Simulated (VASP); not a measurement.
# Ir3S in VASP: a series of runs

Ir3S is run at these levels: PBE, LDA; tasks: single point.

Everything below comes from runs of VASP 6.6.1. Logs are shortened: lines on timing, memory, paths and dates and some standing lists are left out, and cuts for length are marked.

## (1) The cell of the first run

The cell holds a slab with vacuum, 4 atoms: a = 2.737 Å, b = 2.737 Å, c = 19.843 Å, α = 90.00°, β = 90.00°, γ = 120.00°.

## (2) Single point, PBE

File INCAR:

```
SYSTEM = Ir3S
PREC = Accurate
ENCUT = 400
EDIFF = 1E-6
ISMEAR = 0
SIGMA = 0.1
LREAL = .FALSE.
LASPH = .TRUE.
NELM = 120
ALGO = Normal
ISIF = 2
LWAVE = .FALSE.
LCHARG = .TRUE.
LDIPOL = .TRUE.
IDIPOL = 3
DIPOL = 0.5 0.5 0.366
GGA = PE
LELF = .TRUE.
LVHAR = .TRUE.
LVACPOTAV = .TRUE.
NBANDS = 24
GGA_COMPAT = .FALSE.
NELMDL = -8
```

File KPOINTS:

```
Automatic mesh
0
G
  12 12 1
  0 0 0
```

File POSCAR:

```
Ir3S
1.0
    2.7367600872      0.0000000000      0.0000000000
   -1.3683800436      2.3701037596      0.0000000000
    0.0000000000      0.0000000000     19.8425800674
Ir S
3 1
Direct
    0.6666666667      0.3333333333      0.2015866881
    0.3333333334      0.6666666667      0.3110139949
    0.0000000000      0.0000000000      0.4204382716
    0.1666666667      0.3333333333      0.5319711749
```

Potentials or basis: VASP PAW PBE potentials, release 64 (Ir, S).

On the command line:

```bash
$ cat potpaw_PBE.64/Ir/POTCAR potpaw_PBE.64/S/POTCAR > POTCAR
$ mpirun -np 1 vasp_std > vasp.out
```

OUTCAR:

```text
SYSTEM = Ir3S
   PREC = Accurate
   ENCUT = 400
   EDIFF = 1E-6
   ISMEAR = 0
   LREAL = .FALSE.
   LASPH = .TRUE.
   NELM = 120
   ISIF = 2
   GGA = PE
   NELMDL = -8

 ion  position               nearest neighbor table
   1  0.667  0.333  0.202-   2 2.69   2 2.69   2 2.69
   2  0.333  0.667  0.311-   3 2.69   3 2.69   3 2.69   1 2.69   1 2.69   1 2.69
   3  0.000  0.000  0.420-   4 2.35   2 2.69   2 2.69   2 2.69   4 3.04   4 3.04
   4  0.167  0.333  0.532-   3 2.35   3 3.04   3 3.04

  LATTYP: Found a hexagonal cell.
 ALAT       =     2.7367600872
 C/A-ratio  =     7.2503907669

  Lattice vectors:

 A1 = (   2.7367600872,   0.0000000000,   0.0000000000)
 A2 = (  -1.3683800436,   2.3701037596,   0.0000000000)
 A3 = (   0.0000000000,   0.0000000000,  19.8425800674)

Analysis of symmetry for initial positions (statically):
=====================================================================
 Subroutine PRICEL returns:
 Original cell was already a primitive cell.

 Routine SETGRP: Setting up the symmetry group for a
 hexagonal supercell.

 Subroutine GETGRP returns: Found  2 space group operations
 (whereof  2 operations were pure point group operations)
 out of a pool of 24 trial point group operations.

The static configuration has the point symmetry C_1h.

Analysis of symmetry for dynamics (positions and initial velocities):
=====================================================================
 Subroutine PRICEL returns:
 Original cell was already a primitive cell.

 Routine SETGRP: Setting up the symmetry group for a
 hexagonal supercell.

 Subroutine GETGRP returns: Found  2 space group operations
 (whereof  2 operations were pure point group operations)
 out of a pool of 24 trial point group operations.

The dynamic configuration has the point symmetry C_1h.

 Subroutine INISYM returns: Found  2 space group operations
 (whereof  2 operations are pure point group operations),
 and found     1 'primitive' translations

----------------------------------------------------------------------------------------

                                     Primitive cell

  volume of cell :     128.7070

  direct lattice vectors                    reciprocal lattice vectors
     2.736760087  0.000000000  0.000000000     0.365395566  0.210961228  0.000000000
    -1.368380044  2.370103760  0.000000000     0.000000000  0.421922456  0.000000000
     0.000000000  0.000000000 19.842580067     0.000000000  0.000000000  0.050396672

  length of vectors
     2.736760087  2.736760087 19.842580067     0.421922456  0.421922456  0.050396672

  position of ions in fractional coordinates (direct lattice)
     0.666666667  0.333333333  0.201586688
     0.333333333  0.666666667  0.311013995
     0.000000000  0.000000000  0.420438272
     0.166666667  0.333333333  0.531971175

  ion indices of the primitive-cell ions
   primitive index   ion index
                 1           1
                 2           2
                 3           3
                 4           4

----------------------------------------------------------------------------------------

 KPOINTS: Automatic mesh

Automatic generation of k-mesh.
 Grid dimensions read from file:
 generate k-points for:   12   12    1

 Generating k-lattice:

  Cartesian coordinates                     Fractional coordinates (reciprocal lattice)
     0.030449630  0.017580102  0.000000000     0.083333333  0.000000000  0.000000000
     0.000000000  0.035160205  0.000000000     0.000000000  0.083333333  0.000000000
     0.000000000  0.000000000  0.050396672     0.000000000  0.000000000  1.000000000

  Length of vectors
     0.035160205  0.035160205  0.050396672

  Shift w.r.t. Gamma in fractional coordinates (k-lattice)
     0.000000000  0.000000000  0.000000000

 Subroutine IBZKPT returns following result:
 ===========================================

 Found     43 irreducible k-points:

 Following reciprocal coordinates:
            Coordinates               Weight
  0.000000  0.000000  0.000000      1.000000
  0.083333 -0.000000  0.000000      4.000000
  0.000000  0.083333  0.000000      2.000000
  0.166667 -0.000000  0.000000      4.000000
  0.000000  0.166667  0.000000      2.000000
  0.250000 -0.000000  0.000000      4.000000
[... 16 lines left out ...]
 -0.083333  0.416667  0.000000      4.000000
 -0.416667  0.333333  0.000000      4.000000
 [... further k-points ...]
   k-points           NKPTS =     43   k-points in BZ     NKDIM =     43   number of bands    NBANDS=     24
   number of dos      NEDOS =    301   number of ions     NIONS =      4
   total plane-waves  NPLWV =  45360
   dimension x,y,z NGX =    18 NGY =   18 NGZ =  140
   dimension x,y,z NGXF=    36 NGYF=   36 NGZF=  280
   ions per type =               3   1
   NGX,Y,Z   is equivalent  to a cutoff of  10.93, 10.93, 11.73 a.u.
   NGXF,Y,Z  is equivalent  to a cutoff of  21.87, 21.87, 23.46 a.u.
 SYSTEM =  Ir3S
   PREC   = accura    normal or accurate (medium, high low for compatibility)
   ISTART =      0    job   : 0-new  1-cont  2-samecut
   ICHARG =      2    charge: 1-file 2-atom 10-const
   ISPIN  =      1    spin polarized calculation?
   LNONCOLLINEAR =      F non collinear calculations
   LSORBIT =      F    spin-orbit coupling
   LASPH  =      T    aspherical Exc in radial PAW
   ENCUT  =  400.0 eV  29.40 Ry    5.42 a.u.   4.46  4.46 32.36*2*pi/ulx,y,z
   NELM   =    120;   NELMIN=  2; NELMDL= -8     # of ELM steps
   EDIFF  = 0.1E-05   stopping-criterion for ELM
   LREAL  =      F    real-space projection
   EDIFFG = 0.1E-04   stopping-criterion for IOM
   NSW    =      0    number of steps for IOM
   IBRION =     -1    ionic relax: 0-MD 1-quasi-New 2-CG
   NFREE  =      0    steps in history (QN), initial steepest desc. (CG)
   ISIF   =      2    stress and relaxation
   ISYM   =      2    0-nonsym 1-usesym 2-fastsym
   POTIM  = 0.5000    time-step for ionic-motion
   TEBEG  =    0.0;   TEEND  =   0.0 temperature during run
   PSTRESS=    0.0 pullay stress
   NELECT =      33.0000    total number of electrons
   NUPDOWN=      -1.0000    fix difference up-down
   EMIN   =  10.00;   EMAX   =-10.00  energy-range for DOS
   EFERMI =   0.00;   METHOD = LEGACY
   ISMEAR =     0;   SIGMA  =   0.10  broadening in eV -4-tet -1-fermi 0-gaus
   EFERMI_NEDOS =   21; number of points for ismear=-14 and -15
   IALGO  =     38    algorithm
   IMIX   =      4    mixing-type and parameters
     AMIX     =   0.40;   BMIX     =  1.00
     AMIX_MAG =   1.60;   BMIX_MAG =  1.00
  volume/ion in A,a.u.               =      32.18       217.14
  Fermi-wavevector in a.u.,A,eV,Ry     =   1.040029  1.965370 14.716879  1.081660
  Thomas-Fermi vector in A             =   2.174586
   LORBIT       =      0    0 simple, 1 ext, 2 COOP (PROOUT), +10 PAW based schemes
   GGA     = PE    functional components
   LHFCALC =     F    Hartree Fock is set to
   AEXX    =    0.0000 exact exchange contribution
   IVDW    =     0    specifies the selected vdW correction
   LEPSILON=     F    determine dielectric tensor
   LRPA    =     F    only Hartree local field effects (RPA)
 non-spin polarized calculation
 Gauss-broadening in eV      SIGMA  =   0.10
  energy-cutoff  :      400.00
  volume of cell :      128.71
 maximum number of plane-waves:      2385
 NGX is ok and might be reduce to    18
   NGX =  9   NGY =  9   NGZ = 65

 dipolmoment           0.000000      0.000000      0.037213 electrons x Angstroem

 number of electron      33.0000006 magnetization

 dipolmoment           0.000000      0.000000     -0.025598 electrons x Angstroem

 Free energy of the ion-electron system (eV)
  ---------------------------------------------------
  ext. energy  EPLUGINS =         0.00000000
  ---------------------------------------------------
  free energy    TOTEN  =       -28.82968268 eV

  energy without entropy =      -28.81835939  energy(sigma->0) =      -28.82402104

 E-fermi :   1.5326     XC(G=0):  -6.7824

 val. band max:        1.4949470045   @ k =   0.0000   0.4167   0.0000
 cond. band min:       1.5767712126   @ k =   0.4167   0.3333   0.0000
 fundamental gap:      0.0818242080
 Fermi energy:         1.5325748777

 k-point     1 :       0.0000    0.0000    0.0000
  band No.  band energies     occupation
      1     -14.4353      2.00000
      2      -8.6119      2.00000
      3      -6.7583      2.00000
      4      -6.1613      2.00000
      5      -4.1713      2.00000
      6      -2.2641      2.00000
[... 16 lines left out ...]
     23       5.0570      0.00000
     24       6.4987      0.00000

 k-point     2 :       0.0833   -0.0000    0.0000
  band No.  band energies     occupation
      1     -14.2849      2.00000
      2      -8.3548      2.00000
      3      -6.5076      2.00000
      4      -5.9088      2.00000
      5      -4.0945      2.00000
      6      -2.4512      2.00000
[... 16 lines left out ...]
     23       5.3395      0.00000
     24       6.6761      0.00000

 k-point     3 :       0.0000    0.0833    0.0000
  band No.  band energies     occupation
      1     -14.2846      2.00000
      2      -8.3541      2.00000
      3      -6.5031      2.00000
      4      -5.9087      2.00000
      5      -4.1089      2.00000
      6      -2.4697      2.00000
[... 16 lines left out ...]
     23       5.3212      0.00000
     24       6.6695      0.00000

 k-point     4 :       0.1667   -0.0000    0.0000
  band No.  band energies     occupation
      1     -13.8418      2.00000
      2      -7.6471      2.00000
      3      -5.8631      2.00000
      4      -5.2620      2.00000
      5      -3.9514      2.00000
      6      -2.9905      2.00000
[... 16 lines left out ...]
     23       6.1102      0.00000
     24       7.1846      0.00000

 k-point     5 :       0.0000    0.1667    0.0000
  band No.  band energies     occupation
      1     -13.8402      2.00000
      2      -7.6441      2.00000
      3      -5.8368      2.00000
      4      -5.2696      2.00000
      5      -3.9774      2.00000
      6      -3.0886      2.00000
[... 16 lines left out ...]
     23       6.0936      0.00000
     24       7.1603      0.00000

 k-point     6 :       0.2500   -0.0000    0.0000
  band No.  band energies     occupation
      1     -13.1332      2.00000
      2      -6.7253      2.00000
      3      -5.2971      2.00000
      4      -4.7246      2.00000
      5      -3.9783      2.00000
      6      -3.4732      2.00000
[... 16 lines left out ...]
     23       7.1646      0.00000
     24       7.9628      0.00000
[... 379 lines left out ...]
 k-point    21 :      -0.3333    0.2500    0.0000
  band No.  band energies     occupation
      1     -12.5973      2.00000
      2      -6.1530      2.00000
      3      -5.0797      2.00000
      4      -4.5953      2.00000
      5      -3.9748      2.00000
      6      -3.4619      2.00000
[... 16 lines left out ...]
     23       7.9103      0.00000
     24       8.5470      0.00000

 k-point    22 :       0.3333    0.0833    0.0000
  band No.  band energies     occupation
      1     -11.6541      2.00000
      2      -5.7908      2.00000
      3      -5.2908      2.00000
      4      -4.8774      2.00000
      5      -4.3464      2.00000
      6      -4.1855      2.00000
[... 16 lines left out ...]
     23       8.3250      0.00000
     24       9.3890      0.00000

 k-point    23 :      -0.0833    0.4167    0.0000
  band No.  band energies     occupation
      1     -11.6468      2.00000
      2      -5.8126      2.00000
      3      -5.3240      2.00000
      4      -4.8326      2.00000
      5      -4.3344      2.00000
      6      -4.0544      2.00000
[... 16 lines left out ...]
     23       8.4034      0.00000
     24       9.3638      0.00000

 k-point    24 :      -0.4167    0.3333    0.0000
  band No.  band energies     occupation
      1     -11.6546      2.00000
      2      -5.7840      2.00000
      3      -5.2922      2.00000
      4      -4.9016      2.00000
      5      -4.3555      2.00000
      6      -4.1206      2.00000
[... 16 lines left out ...]
     23       8.4429      0.00000
     24       9.3263      0.00000

 [... further k-points ...]

------------------------ aborting loop because EDIFF is reached ----------------------------------------

  FORCE on cell =-STRESS in cart. coord.  units (eV):
  Direction    XX          YY          ZZ          XY          YZ          ZX
  --------------------------------------------------------------------------------------
  -------------------------------------------------------------------------------------
  Total        0.0556235     -0.7343881      1.1897631      0.0000000     -1.0223083      0.0000000
  in kB        0.6924157     -9.1418482     14.8104698      0.0000000    -12.7259505      0.0000000
  external PRESSURE =       2.1203458 kB  Pullay stress =       0.0000000 kB

 VOLUME and BASIS-vectors are now :
 -----------------------------------------------------------------------------
  energy-cutoff  :      400.00
  volume of cell :      128.71
      direct lattice vectors                 reciprocal lattice vectors
     2.736760087  0.000000000  0.000000000     0.365395566  0.210961228  0.000000000
    -1.368380044  2.370103760  0.000000000     0.000000000  0.421922456  0.000000000
     0.000000000  0.000000000 19.842580067     0.000000000  0.000000000  0.050396672

 POSITION                                       TOTAL-FORCE (eV/Angst)
 -----------------------------------------------------------------------------------
      1.36838      0.79003      4.00000        -0.000000     -0.105817     -0.223569
      0.00000      1.58007      6.17132        -0.000000     -0.089129     -0.108912
      0.00000      0.00000      8.34258         0.000000      0.951697      0.337104
      0.00000      0.79003     10.55568        -0.000000     -0.756751     -0.004624
 -----------------------------------------------------------------------------------
    total drift:                                0.000000      0.000027      0.000014

  FREE ENERGIE OF THE ION-ELECTRON SYSTEM (eV)
  ---------------------------------------------------
  free  energy   TOTEN  =       -28.8296826797 eV

  energy  without entropy=      -28.8183593935  energy(sigma->0) =      -28.82402104

 vacuum level on the upper side and lower side of the slab         6.302         7.015
```

It took 3.7 min on 1 thread of Intel Xeon 8481C, shared host; peak memory 0.25 GiB.

What came out:

* Free energy: -28.8297 eV
* Largest force: 1.010 eV/Å
* Band gap on the k mesh: zero (an odd number of electrons rules out a gap without spin polarisation)

Forces in eV/Å, atoms in the order of the input:
```
Ir   0.000 -0.106 -0.224
Ir   0.000 -0.089 -0.109
Ir   0.000  0.952  0.337
S    0.000 -0.757 -0.005
```

Levels at points of the mesh, in eV from the Fermi level:
| k point | band 13 | band 14 | band 15 | band 16 | band 17 | band 18 | band 19 | band 20 | band 21 | band 22 |
| --- | --- | --- | --- | --- | --- | --- | --- | --- | --- | --- |
| (0.00, 0.00, 0.00) | -2.90 | -1.25 | -1.19 | -0.62 | -0.61 | -0.24 | 0.57 | 0.58 | 2.82 | 3.04 |
| (0.50, 0.00, 0.00) | -0.78 | 0.27 | 0.44 | 0.79 | 0.84 | 1.28 | 1.53 | 1.95 | 3.15 | 3.56 |
| (0.00, 0.50, 0.00) | -0.47 | 0.05 | 0.55 | 0.81 | 1.14 | 1.33 | 1.56 | 1.68 | 3.28 | 3.96 |

Caveat: spin-orbit coupling is left out, which moves the levels of the heavy elements.

[end of part 1 of 3]

The gap in the log of VASP goes by the Fermi energy; the results here count the filled bands.